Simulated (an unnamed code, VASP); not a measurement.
## Re: VASP beside the unnamed code

The input INCAR:

```
SYSTEM = Re
PREC = Accurate
ENCUT = 520
EDIFF = 1E-6
ISMEAR = -1
SIGMA = 0.1
LREAL = .False.
LASPH = .True.
NELM = 100
ALGO = Normal
ISIF = 2
LWAVE = .False.
LCHARG = .False.
GGA = RP
NBANDS = 14
```

KPOINTS

```
Automatic mesh
0
Gamma
  21 21 12
  0 0 0
```

Contents of POSCAR:

```
Re
1.0
    2.8587946201      0.0000000000      0.0000000000
   -1.4293973101      2.4757887652      0.0000000000
    0.0000000000      0.0000000000      4.6125334721
Re
2
Direct
    0.3333333333      0.6666666667      0.2500000000
    0.6666666667      0.3333333333      0.7500000000
```

Input for the unnamed code:

```yaml
crystal:
  lattice:
    - [2.8587946213, 0.0, 0.0]
    - [-1.4293973106, 2.4757887662, 0.0]
    - [0.0, 0.0, 4.612533473]
  atoms:
    - { symbol: Re, position: [0.3333333333, 0.6666666667, 0.25] }
    - { symbol: Re, position: [0.6666666667, 0.3333333333, 0.75] }
hamiltonian:
  xc: rpbe
  pseudopotentials:
    kind: paw
    paw:
      Re: "pseudopotentials/Re.paw"
basis:
  ecutwfc: 420
  fft_grid_basis: typed
kpoints:
  mp_grid: { grid: [21, 21, 12], shift: [0, 0, 0] }
magnetization:
  spin_polarized: false
scf:
  occupations: { method: fermi_dirac, width: 0.1 }
output:
  stress: true
```

Alike in both runs: task single point; functional RPBE; k mesh 21 × 21 × 12; occupations fermi-dirac, width 0.1 eV; no spin polarisation.

|  | VASP | unnamed code |
| --- | --- | --- |
| version | VASP 6.6.1 | unnamed code |
| potentials or method | VASP PAW PBE potentials, release 64 (Re) | plane waves (420 eV) with PAW, scalar-relativistic |
| plane-wave cutoff (eV) | 520 | 420 |
| valence electrons in the cell | 14 | 30 |

|  | VASP | unnamed code | unnamed code less VASP |
| --- | --- | --- | --- |
| pressure (GPa) | -23.7 | -22.7 | +0.92 |
| traceless stress, the component that is largest in VASP (GPa) | -0.26 | -0.12 | +0.145 |

VASP's potentials were made for PBE, not for RPBE. VASP's potentials hold 14 valence electrons a cell and the unnamed code's 30, so a difference there can come from the potentials and not from the codes.

Neither program's run includes spin-orbit coupling.
